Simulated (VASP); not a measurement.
# Ni (Pm-3n) in VASP: single point with r2SCAN

Aim: the single point of Ni with r2SCAN.

Everything below comes from runs of VASP 6.6.1. Logs are shortened: lines on timing, memory, paths and dates and some standing lists are left out, and cuts for length are marked.

### 1 The cell of the first run

Symmetry: Pm-3n, No. 223, cubic system. The conventional cell has a = 4.399 Å, b = 4.399 Å, c = 4.399 Å, α = 90.00°, β = 90.00°, γ = 90.00°. Ni (site symmetry m-3) has 12 Ni at 2.46 Å within 3.2 Å. Within 2.9 Å of Ni (site symmetry -4m2) lie 14 Ni at 2.20 to 2.69 Å.

### 2 Single point, r2SCAN

The input, POSCAR:

```
Ni
1.0
    4.3988778704      0.0000000000      0.0000000000
    0.0000000000      4.3988778704      0.0000000000
    0.0000000000      0.0000000000      4.3988778704
Ni
8
Direct
    0.0000000000      1.0000000000      0.0000000000
    0.5000000000      0.5000000000      0.5000000000
    0.2500000000      0.0000000000      0.5000000000
    0.7500000000      0.0000000000      0.5000000000
    0.5000000000      0.2500000000      0.0000000000
    0.5000000000      0.7500000000      0.0000000000
    1.0000000000      0.5000000000      0.2500000000
    1.0000000000      0.5000000000      0.7500000000
```

The input, INCAR.step1:

```
ALGO     = Normal         # electronic algorithm
EDIFF    = 1E-4           # SCF threshold, eV
ENCUT    = 520            # plane-wave cutoff, eV
GGA      = PE             # functional
ISMEAR   = -1             # smearing method
LASPH    = T              # aspherical terms in the spheres
LCHARG   = F              # write CHGCAR
LREAL    = F              # projectors in reciprocal space
LWAVE    = T              # write WAVECAR
NBANDS   = 50             # bands
NELM     = 80             # most SCF steps
PREC     = Accurate       # precision mode
SIGMA    = 0.1            # smearing width, eV
```

The input, INCAR.step2:

```
ALGO     = Normal         # electronic algorithm
EDIFF    = 1E-6           # SCF threshold, eV
ENCUT    = 520            # plane-wave cutoff, eV
ISIF     = 2              # what is computed and relaxed
ISMEAR   = -1             # smearing method
ISTART   = 1            
LASPH    = T              # aspherical terms in the spheres
LCHARG   = T              # write CHGCAR
LELF     = T              # ELF
LMIXTAU  = T            
LREAL    = F              # projectors in reciprocal space
LVHAR    = T            
LWAVE    = F              # write WAVECAR
METAGGA  = R2SCAN         # meta-GGA
NBANDS   = 50             # bands
NELM     = 80             # most SCF steps
PREC     = Accurate       # precision mode
SIGMA    = 0.1            # smearing width, eV
```

The input, KPOINTS:

```
k-points
0
Gamma
  6 6 6
```

Potentials or basis: VASP PAW PBE potentials, release 64 (Ni).

The run is started by

```console
cat potpaw_PBE.64/Ni/POTCAR > POTCAR
cp INCAR.step1 INCAR
mpirun -np 1 vasp_std > vasp.out
cp INCAR.step2 INCAR
mpirun -np 1 vasp_std > vasp.out
```

OUTCAR:

```text
EDIFF = 1E-6
   ENCUT = 520
   ISIF = 2
   ISMEAR = -1
   ISTART = 1
   LASPH = T
   LREAL = F
   METAGGA = R2SCAN
   NELM = 80
   PREC = Accurate

 ion  position               nearest neighbor table
   1  0.000  0.000  0.000-   3 2.46   4 2.46   5 2.46   6 2.46   7 2.46   8 2.46   3 2.46   4 2.46
                             7 2.46   8 2.46   5 2.46   6 2.46
   2  0.500  0.500  0.500-   3 2.46   4 2.46   5 2.46   6 2.46   7 2.46   8 2.46   5 2.46   6 2.46
                             3 2.46   4 2.46   7 2.46   8 2.46
   3  0.250  0.000  0.500-   4 2.20   4 2.20   1 2.46   1 2.46   2 2.46   2 2.46   8 2.69   5 2.69
                             5 2.69   6 2.69   6 2.69   7 2.69   8 2.69   7 2.69
   4  0.750  0.000  0.500-   3 2.20   3 2.20   1 2.46   1 2.46   2 2.46   2 2.46   8 2.69   5 2.69
                             5 2.69   6 2.69   6 2.69   7 2.69   8 2.69   7 2.69
   5  0.500  0.250  0.000-   6 2.20   6 2.20   1 2.46   2 2.46   2 2.46   1 2.46   8 2.69   4 2.69
                             3 2.69   4 2.69   3 2.69   7 2.69   7 2.69   8 2.69
   6  0.500  0.750  0.000-   5 2.20   5 2.20   1 2.46   2 2.46   2 2.46   1 2.46   8 2.69   4 2.69
                             3 2.69   4 2.69   3 2.69   7 2.69   7 2.69   8 2.69
   7  0.000  0.500  0.250-   8 2.20   8 2.20   1 2.46   2 2.46   1 2.46   2 2.46   3 2.69   4 2.69
                             5 2.69   3 2.69   4 2.69   6 2.69   5 2.69   6 2.69
   8  0.000  0.500  0.750-   7 2.20   7 2.20   1 2.46   2 2.46   1 2.46   2 2.46   3 2.69   4 2.69
                             5 2.69   3 2.69   4 2.69   6 2.69   5 2.69   6 2.69

  LATTYP: Found a simple cubic cell.
 ALAT       =     4.3988778704

  Lattice vectors:

 A1 = (   4.3988778704,   0.0000000000,   0.0000000000)
 A2 = (   0.0000000000,   4.3988778704,   0.0000000000)
 A3 = (   0.0000000000,   0.0000000000,   4.3988778704)

Analysis of symmetry for initial positions (statically):
=====================================================================
 Subroutine PRICEL returns:
 Original cell was already a primitive cell.

 Routine SETGRP: Setting up the symmetry group for a
 simple cubic supercell.

 Subroutine GETGRP returns: Found 48 space group operations
 (whereof 24 operations were pure point group operations)
 out of a pool of 48 trial point group operations.

The static configuration has the point symmetry T_h .
 The point group associated with its full space group is O_h .

Analysis of symmetry for dynamics (positions and initial velocities):
=====================================================================
 Subroutine PRICEL returns:
 Original cell was already a primitive cell.

 Routine SETGRP: Setting up the symmetry group for a
 simple cubic supercell.

 Subroutine GETGRP returns: Found 48 space group operations
 (whereof 24 operations were pure point group operations)
 out of a pool of 48 trial point group operations.

The dynamic configuration has the point symmetry T_h .
 The point group associated with its full space group is O_h .

 Subroutine INISYM returns: Found 48 space group operations
 (whereof 24 operations are pure point group operations),
 and found     1 'primitive' translations

----------------------------------------------------------------------------------------

                                     Primitive cell

  volume of cell :      85.1188

  direct lattice vectors                    reciprocal lattice vectors
     4.398877870  0.000000000  0.000000000     0.227330703  0.000000000  0.000000000
     0.000000000  4.398877870  0.000000000     0.000000000  0.227330703  0.000000000
     0.000000000  0.000000000  4.398877870     0.000000000  0.000000000  0.227330703

  length of vectors
     4.398877870  4.398877870  4.398877870     0.227330703  0.227330703  0.227330703

  position of ions in fractional coordinates (direct lattice)
     0.000000000  0.000000000  0.000000000
     0.500000000  0.500000000  0.500000000
     0.250000000  0.000000000  0.500000000
     0.750000000  0.000000000  0.500000000
     0.500000000  0.250000000  0.000000000
     0.500000000  0.750000000  0.000000000
     0.000000000  0.500000000  0.250000000
     0.000000000  0.500000000  0.750000000

  ion indices of the primitive-cell ions
   primitive index   ion index
                 1           1
                 2           2
                 3           3
                 4           4
                 5           5
                 6           6
                 7           7
                 8           8

----------------------------------------------------------------------------------------

 KPOINTS: k-points

Automatic generation of k-mesh.
 Grid dimensions read from file:
 generate k-points for:    6    6    6

 Generating k-lattice:

  Cartesian coordinates                     Fractional coordinates (reciprocal lattice)
     0.037888451  0.000000000  0.000000000     0.166666667  0.000000000  0.000000000
     0.000000000  0.037888451  0.000000000     0.000000000  0.166666667  0.000000000
     0.000000000  0.000000000  0.037888451     0.000000000  0.000000000  0.166666667

  Length of vectors
     0.037888451  0.037888451  0.037888451

  Shift w.r.t. Gamma in fractional coordinates (k-lattice)
     0.000000000  0.000000000  0.000000000

 Subroutine IBZKPT returns following result:
 ===========================================

 Found     20 irreducible k-points:

 Following reciprocal coordinates:
            Coordinates               Weight
  0.000000  0.000000  0.000000      1.000000
  0.166667  0.000000  0.000000      6.000000
  0.333333  0.000000  0.000000      6.000000
  0.500000  0.000000  0.000000      3.000000
  0.166667  0.166667  0.000000     12.000000
  0.333333  0.166667  0.000000     24.000000
[... 12 lines left out ...]
  0.500000  0.500000  0.333333      6.000000
  0.500000  0.500000  0.500000      1.000000
   k-points           NKPTS =     20   k-points in BZ     NKDIM =     20   number of bands    NBANDS=     50
   number of dos      NEDOS =    301   number of ions     NIONS =      8
   total plane-waves  NPLWV =  46656
   dimension x,y,z NGX =    36 NGY =   36 NGZ =   36
   dimension x,y,z NGXF=    72 NGYF=   72 NGZF=   72
   ions per type =               8
   NGX,Y,Z   is equivalent  to a cutoff of  13.61, 13.61, 13.61 a.u.
   NGXF,Y,Z  is equivalent  to a cutoff of  27.21, 27.21, 27.21 a.u.
 SYSTEM =  unknown system
   PREC   = accura    normal or accurate (medium, high low for compatibility)
   ISTART =      1    job   : 0-new  1-cont  2-samecut
   ICHARG =      0    charge: 1-file 2-atom 10-const
   ISPIN  =      1    spin polarized calculation?
   LNONCOLLINEAR =      F non collinear calculations
   LSORBIT =      F    spin-orbit coupling
   LASPH  =      T    aspherical Exc in radial PAW
   ENCUT  =  520.0 eV  38.22 Ry    6.18 a.u.   8.18  8.18  8.18*2*pi/ulx,y,z
   NELM   =     80;   NELMIN=  2; NELMDL=  0     # of ELM steps
   EDIFF  = 0.1E-05   stopping-criterion for ELM
   LREAL  =      F    real-space projection
   EDIFFG = 0.1E-04   stopping-criterion for IOM
   NSW    =      0    number of steps for IOM
   IBRION =     -1    ionic relax: 0-MD 1-quasi-New 2-CG
   NFREE  =      0    steps in history (QN), initial steepest desc. (CG)
   ISIF   =      2    stress and relaxation
   ISYM   =      2    0-nonsym 1-usesym 2-fastsym
   POTIM  = 0.5000    time-step for ionic-motion
   TEBEG  =    0.0;   TEEND  =   0.0 temperature during run
   PSTRESS=    0.0 pullay stress
   NELECT =      80.0000    total number of electrons
   NUPDOWN=      -1.0000    fix difference up-down
   EMIN   =  10.00;   EMAX   =-10.00  energy-range for DOS
   EFERMI =   0.00;   METHOD = LEGACY
   ISMEAR =    -1;   SIGMA  =   0.10  broadening in eV -4-tet -1-fermi 0-gaus
   EFERMI_NEDOS =   21; number of points for ismear=-14 and -15
   IALGO  =     38    algorithm
   IMIX   =      4    mixing-type and parameters
     AMIX     =   0.40;   BMIX     =  1.00
     AMIX_MAG =   1.60;   BMIX_MAG =  1.00
  volume/ion in A,a.u.               =      10.64        71.80
  Fermi-wavevector in a.u.,A,eV,Ry     =   1.603601  3.030366 34.987864  2.571535
  Thomas-Fermi vector in A             =   2.700238
   LORBIT       =      0    0 simple, 1 ext, 2 COOP (PROOUT), +10 PAW based schemes
   METAGGA = R2SCAN    functional components
   LHFCALC =     F    Hartree Fock is set to
   AEXX    =    0.0000 exact exchange contribution
   IVDW    =     0    specifies the selected vdW correction
   LEPSILON=     F    determine dielectric tensor
   LRPA    =     F    only Hartree local field effects (RPA)
 non-spin polarized calculation
  energy-cutoff  :      520.00
  volume of cell :       85.12
 maximum number of plane-waves:      2320
 NGX is ok and might be reduce to    36
   NGX = 17   NGY = 17   NGZ = 17

 number of electron      79.9999975 magnetization

 Free energy of the ion-electron system (eV)
  ---------------------------------------------------
  ext. energy  EPLUGINS =         0.00000000
  ---------------------------------------------------
  free energy    TOTEN  =       -93.99292564 eV

  energy without entropy =      -93.38036496  energy(sigma->0) =      -93.68664530

 E-fermi :   9.3296     XC(G=0): -14.4864

 val. band max:        9.3284901781   @ k =   0.1667   0.1667   0.0000
 cond. band min:       9.3318779028   @ k =   0.3333   0.1667   0.0000
 fundamental gap:      0.0033877247
 Fermi energy:         9.3295524124

 k-point     1 :       0.0000    0.0000    0.0000
  band No.  band energies     occupation
      1      -0.0119      2.00000
      2       4.5363      2.00000
      3       4.5363      2.00000
      4       5.1990      2.00000
      5       5.6283      2.00000
      6       5.6283      2.00000
[... 42 lines left out ...]
     49      18.2536      0.00000
     50      18.2536      0.00000

 k-point     2 :       0.1667    0.0000    0.0000
  band No.  band energies     occupation
      1       0.2287      2.00000
      2       4.2982      2.00000
      3       4.6773      2.00000
      4       4.8897      2.00000
      5       5.5812      2.00000
      6       5.5812      2.00000
[... 42 lines left out ...]
     49      16.7285      0.00000
     50      16.7916      0.00000

 k-point     3 :       0.3333    0.0000    0.0000
  band No.  band energies     occupation
      1       0.9301      2.00000
      2       3.3094      2.00000
      3       4.6912      2.00000
      4       4.8763      2.00000
      5       5.5204      2.00000
      6       5.5204      2.00000
[... 42 lines left out ...]
     49      15.4491      0.00000
     50      15.6654      0.00000

 k-point     4 :       0.5000    0.0000    0.0000
  band No.  band energies     occupation
      1       2.0187      2.00000
      2       2.0187      2.00000
      3       4.7684      2.00000
      4       4.7684      2.00000
      5       5.5106      2.00000
      6       5.5106      2.00000
[... 787 lines left out ...]
 k-point    19 :       0.5000    0.5000    0.3333
  band No.  band energies     occupation
      1       4.2310      2.00000
      2       4.2349      2.00000
      3       4.2619      2.00000
      4       4.2619      2.00000
      5       5.0052      2.00000
      6       5.1434      2.00000
[... 42 lines left out ...]
     49      21.3096      0.00000
     50      21.6428      0.00000

 k-point    20 :       0.5000    0.5000    0.5000
  band No.  band energies     occupation
      1       4.7257      2.00000
      2       4.7257      2.00000
      3       4.7257      2.00000
      4       4.7257      2.00000
      5       4.7257      2.00000
      6       4.7257      2.00000
[... 42 lines left out ...]
     49      24.6814      0.00000
     50      24.6822      0.00000

------------------------ aborting loop because EDIFF is reached ----------------------------------------

  FORCE on cell =-STRESS in cart. coord.  units (eV):
  Direction    XX          YY          ZZ          XY          YZ          ZX
  --------------------------------------------------------------------------------------
  -------------------------------------------------------------------------------------
  Total        0.2605435      0.2605435      0.2605435     -0.0000000      0.0000000     -0.0000000
  in kB        4.9041646      4.9041646      4.9041646     -0.0000000      0.0000000     -0.0000000
  external PRESSURE =       4.9041646 kB  Pullay stress =       0.0000000 kB

 VOLUME and BASIS-vectors are now :
 -----------------------------------------------------------------------------
  energy-cutoff  :      520.00
  volume of cell :       85.12
      direct lattice vectors                 reciprocal lattice vectors
     4.398877870  0.000000000  0.000000000     0.227330703  0.000000000  0.000000000
     0.000000000  4.398877870  0.000000000     0.000000000  0.227330703  0.000000000
     0.000000000  0.000000000  4.398877870     0.000000000  0.000000000  0.227330703

 POSITION                                       TOTAL-FORCE (eV/Angst)
 -----------------------------------------------------------------------------------
      0.00000      0.00000      0.00000         0.000000      0.000000      0.000000
      2.19944      2.19944      2.19944         0.000000      0.000000      0.000000
      1.09972      0.00000      2.19944         0.000000      0.000000      0.000000
      3.29916      0.00000      2.19944        -0.000000     -0.000000      0.000000
      2.19944      1.09972      0.00000         0.000000      0.000000      0.000000
      2.19944      3.29916      0.00000        -0.000000     -0.000000     -0.000000
      0.00000      2.19944      1.09972         0.000000     -0.000000     -0.000000
      0.00000      2.19944      3.29916        -0.000000     -0.000000      0.000000
 -----------------------------------------------------------------------------------
    total drift:                                0.000000      0.000000     -0.000000

  FREE ENERGIE OF THE ION-ELECTRON SYSTEM (eV)
  ---------------------------------------------------
  free  energy   TOTEN  =       -93.9929256382 eV

  energy  without entropy=      -93.3803649592  energy(sigma->0) =      -93.68664530
```

Run time: 3.7 min. Hardware: 1 thread of Intel Xeon Platinum 8488C (Sapphire Rapids), shared host; peak memory 0.23 GiB.

What came out:

* Free energy: -93.9929 eV
* Pressure: 0.5 GPa
* Band gap on the k mesh: zero (bands 40 and 41 overlap by 0.13 eV)

Caveat: the PAW data sets were made with another functional, which shifts forces and pressure a little; the run has no spin polarisation. Spin polarisation is off, so any magnetic state and its effect on volume and gap are missing.
